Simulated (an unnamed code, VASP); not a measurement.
## La2Zr2O7: VASP beside the unnamed code

```xyz
22
Lattice="0.0000 5.4035 5.4035 5.4035 0.0000 5.4035 5.4035 5.4035 0.0000" Properties=species:S:1:pos:R:3 pbc="T T T"
La    4.0526    4.0526    6.7544
La    4.0526    6.7544    4.0526
La    6.7544    4.0526    4.0526
La    6.7544    6.7544    6.7544
Zr    4.0526    4.0526    1.3509
Zr    4.0526    1.3509    4.0526
Zr    1.3509    4.0526    4.0526
Zr    1.3509    1.3509    1.3509
O     8.1053    8.1053    8.1053
O     5.4035    5.4035    5.4035
O     2.7018    0.4657    2.7018
O     5.4035    8.5710    5.4035
O     2.7018    2.7018    0.4657
O     0.4657    2.7018    2.7018
O     4.9378    2.7018    2.7018
O     2.7018    2.7018    4.9378
O     2.7018    4.9378    2.7018
O     8.5710    5.4035    5.4035
O     2.2361    5.4035    5.4035
O     5.4035    2.2361    5.4035
O     5.4035    5.4035    8.5710
O     5.4035    5.4035    2.2361
```

Alike in both runs: task electric field gradients; functional r2SCAN; k mesh 4 × 4 × 4; occupations fermi-dirac, width 0.02 eV; no spin polarisation.

|  | VASP | unnamed code |
| --- | --- | --- |
| version | VASP 6.6.1 | unnamed code |
| potentials or method | VASP PAW PBE potentials, release 64 (La, Zr_sv, O) | plane-wave PAW, scalar-relativistic |
| plane-wave cutoff (eV) | 520 | 500 |
| valence electrons in the cell | 176 | 176 |

The unnamed code gave:

```
gap on the k mesh at the Fermi level (eV)            : 4.53
pressure (GPa)                                       : 0.3
rms of the force components (eV/Å)                   : 0.016
size of Vzz on the site where it differs most (V/Å²) : 158.0
```

Question: What did VASP give for the same quantities?

Answer: gap on the k mesh at the Fermi level (eV): 4.52; pressure (GPa): 0.2; rms of the force components (eV/Å): 0.003; size of Vzz on the site where it differs most (V/Å²): 161.4.

VASP's potentials were made for PBE, not for r2SCAN. Atom by atom the forces differ by 0.013 eV/Å (rms over components).

Neither program's run includes spin-orbit coupling.

Run times:

- unnamed code: 62 s of wall time on 1 thread of an Intel Xeon Platinum 8259CL (Skylake/Cascade Lake), started by `dft run input.yaml --threads 1 --pin off --max-ram 2560MiB --backend cpu --events-out ev --progress --plain --runs-dir out`.

Each time is that of a single run on a shared host, so it is rough. A run may also have computed things that aren't shown. The unnamed code was a development build.
